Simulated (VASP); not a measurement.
Here is a VASP 6.6.1 calculation.

Contents of POSCAR:

```
CsH
1.0
    3.8184085400      0.0000000000      0.0000000000
    0.0000000000      3.8184085400      0.0000000000
    0.0000000000      0.0000000000      3.8184085400
Cs H
1 1
Direct
   -0.0026188921     -0.0026188921     -0.0026188921
    0.5000000000      0.5000000000      0.5000000000
```

The input INCAR.step1:

```
SYSTEM = CsH
ALGO = Normal
EDIFF = 1E-5
ENCUT = 550
GGA = PE
GGA_COMPAT = .FALSE.
ISMEAR = 0
LASPH = .TRUE.
LCHARG = .FALSE.
LREAL = .FALSE.
LWAVE = .TRUE.
NBANDS = 12
NELM = 120
PREC = Accurate
SIGMA = 0.01
```

INCAR.step2

```
SYSTEM = CsH
ALGO = Normal
EDIFF = 1E-6
ENCUT = 550
GGA_COMPAT = .FALSE.
ISIF = 2
ISMEAR = 0
ISTART = 1
LASPH = .TRUE.
LCHARG = .FALSE.
LMIXTAU = .TRUE.
LREAL = .FALSE.
LWAVE = .FALSE.
METAGGA = R2SCAN
NBANDS = 12
NELM = 120
PREC = Accurate
SIGMA = 0.01
```

The input KPOINTS:

```
k-points
0
G
  6 6 6
  0 0 0
```

Potentials or basis: VASP PAW PBE potentials, release 64 (Cs_sv, H).

Launch:

```console
$ cat potpaw_PBE.64/Cs_sv/POTCAR potpaw_PBE.64/H/POTCAR > POTCAR
$ cp INCAR.step1 INCAR
$ mpirun -np 1 vasp_std > vasp.out
$ cp INCAR.step2 INCAR
$ mpirun -np 1 vasp_std > vasp.out
```

(1) Predict the pressure.

(2) Predict the band gap on the k mesh.

Answers

(1) 0.0 GPa.

(2) 3.15 eV.

Caveat: the cell differs from its parent crystal (-0.01, -0.01] A); the PAW data sets were made with another functional, which shifts forces and pressure a little; spin-orbit coupling is left out, which moves the levels of the heavy elements.

The r2SCAN single point behind this (2 atoms in its input) needed 55 s of wall time on one MPI rank of Intel Xeon 8481C. The host was shared with other jobs, which can slow a run.
